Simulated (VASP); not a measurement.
# GaAs (Imm2) in VASP: a run that goes wrong, beside a sound one

Two runs on GaAs: the first has a flaw, the second is sound.

Everything below comes from runs of VASP 6.6.1. Logs are shortened: lines on timing, memory, paths and dates and some standing lists are left out, and cuts for length are marked.

## 1. The cell of the first run

Symmetry: Imm2, No. 44, orthorhombic system. The conventional cell has a = 3.998 Å, b = 3.998 Å, c = 5.710 Å, α = 90.00°, β = 90.00°, γ = 90.00°. As (site symmetry mm2) has 4 Ga at 2.41 to 2.50 Å within 3.2 Å. Within 3.2 Å of Ga (site symmetry mm2) lie 4 As at 2.41 to 2.50 Å.

## 2. A run with an altered input

Input file INCAR:

```
SYSTEM = GaAs
ALGO = Normal
AMIX = 2.5
BMIX = 1E-4
EDIFF = 1E-6
EFERMI = MIDGAP
ENCUT = 370
GGA = PS
GGA_COMPAT = .False.
IMIX = 1
ISIF = 2
ISMEAR = 0
KPAR = 2
LASPH = .True.
LCHARG = .False.
LORBIT = 11
LREAL = .False.
LSORBIT = .True.
LWAVE = .False.
MAGMOM = 0 0 0 0 0 0
NBANDS = 38
NELM = 60
PREC = Accurate
SIGMA = 0.03
```

Input file KPOINTS:

```
Automatic mesh
0
Gamma
  7 7 7
  0 0 0
```

Input file POSCAR:

```
GaAs
1.0
    0.0000000000      2.8268500000      2.8551185000
    2.8268500000      0.0000000000      2.8551185000
    2.8268500000      2.8268500000      0.0000000000
As Ga
1 1
Direct
    0.7500000000      0.7500000000      0.7500000000
    0.0141500300      0.0141500300     -0.0141500300
```

Potentials or basis: VASP PAW PBE potentials, release 64 (As, Ga_d).

The run is started by

```
cat potpaw_PBE.64/As/POTCAR potpaw_PBE.64/Ga_d/POTCAR > POTCAR
mpirun -np 2 vasp_ncl > vasp.out
```

OUTCAR:

```text
SYSTEM = GaAs
   AMIX = 2.5
   EDIFF = 1E-6
   EFERMI = MIDGAP
   ENCUT = 370
   GGA = PS
   IMIX = 1
   ISIF = 2
   ISMEAR = 0
   LASPH = .True.
[... 31 lines left out ...]
   LASPH  =      T    aspherical Exc in radial PAW
   ENCUT  =  370.0 eV  27.19 Ry    5.21 a.u.   6.30  6.30  6.27*2*pi/ulx,y,z
   NELM   =     60;   NELMIN=  2; NELMDL= -5     # of ELM steps
   EDIFF  = 0.1E-05   stopping-criterion for ELM
   LREAL  =      F    real-space projection
   EDIFFG = 0.1E-04   stopping-criterion for IOM
   NSW    =      0    number of steps for IOM
   IBRION =     -1    ionic relax: 0-MD 1-quasi-New 2-CG
   NFREE  =      0    steps in history (QN), initial steepest desc. (CG)
   ISIF   =      2    stress and relaxation
[... 72 lines left out ...]
    2        0.012  -0.011  -0.002  -0.001
--------------------------------------------------
tot          0.012  -0.010  -0.002   0.000

 number of electron      18.0000018 magnetization       0.0000000     -0.0000000     -0.0000000

 Free energy of the ion-electron system (eV)
  ---------------------------------------------------
  ext. energy  EPLUGINS =         0.00000000
  ---------------------------------------------------
  free energy    TOTEN  =   -131672.79351156 eV

  energy without entropy =  -131672.79351156  energy(sigma->0) =  -131672.79351156
```

On the terminal:

```text
POSCAR found type information on POSCAR AsGa
 POSCAR found :  2 types and       2 ions
 scaLAPACK will be used
[... 31 lines left out ...]

1
1
```

It took 59 s on 2 MPI ranks of Intel Xeon 6975P-C (Granite Rapids), shared host.

The run ended with an error. The fault, put in on purpose: mixing far too strong (IMIX = 1; AMIX = 2.5; BMIX = 0.0001).

## 3. Single point, PBEsol, non-collinear spin, zero start, spin-orbit coupling (last atom moved by 0.08 Å along z, cell strained by +1.0% along z)

Input file INCAR:

```
SYSTEM = GaAs
ALGO = Normal
EDIFF = 1E-8
EFERMI = MIDGAP
ENCUT = 640
GGA = PS
GGA_COMPAT = .False.
ISIF = 2
ISMEAR = 0
KPAR = 2
LASPH = .True.
LCHARG = .False.
LORBIT = 11
LREAL = .False.
LSORBIT = .True.
LWAVE = .False.
MAGMOM = 0 0 0 0 0 0
NBANDS = 58
NELM = 200
PREC = Accurate
SIGMA = 0.03
```

Input file KPOINTS:

```
Automatic mesh
0
Gamma
  11 11 11
  0 0 0
```

POSCAR is that of step 2.

Potentials or basis: VASP PAW PBE potentials, release 64 (As, Ga_d).

The run is started by

```
cat potpaw_PBE.64/As/POTCAR potpaw_PBE.64/Ga_d/POTCAR > POTCAR
mpirun -np 2 vasp_ncl > vasp.out
```

Run time: 17 min. Hardware: 2 MPI ranks of Intel Xeon 6975P-C (Granite Rapids), shared host; peak memory 1.7 GiB.

Results (log left out):

| Quantity | Value |
| --- | --- |
| Free energy | -9.0798 eV |
| Pressure | -0.2 GPa |
| Largest force | 0.728 eV/Å |
| Net moment | 0.00 μB per cell |
| Valence electrons inside the program's atomic spheres | As 2.83; Ga 11.67 |

Forces on the atoms (eV/Å):
```
As   0.000  0.000  0.728
Ga   0.000  0.000 -0.728
```

Stress tensor (GPa, compression positive):
```
 0.12 -1.98  0.00
-1.98  0.12  0.00
 0.00  0.00 -0.71
```

Moments on the atoms (μB; x, y, z):
```
As  0.00 0.00 0.00
Ga  0.00 0.00 0.00
```

Caveat: the cell differs from its parent crystal (last atom moved by 0.08 Å along z, cell strained by +1.0% along z); the PAW data sets were made with another functional, which shifts forces and pressure a little.
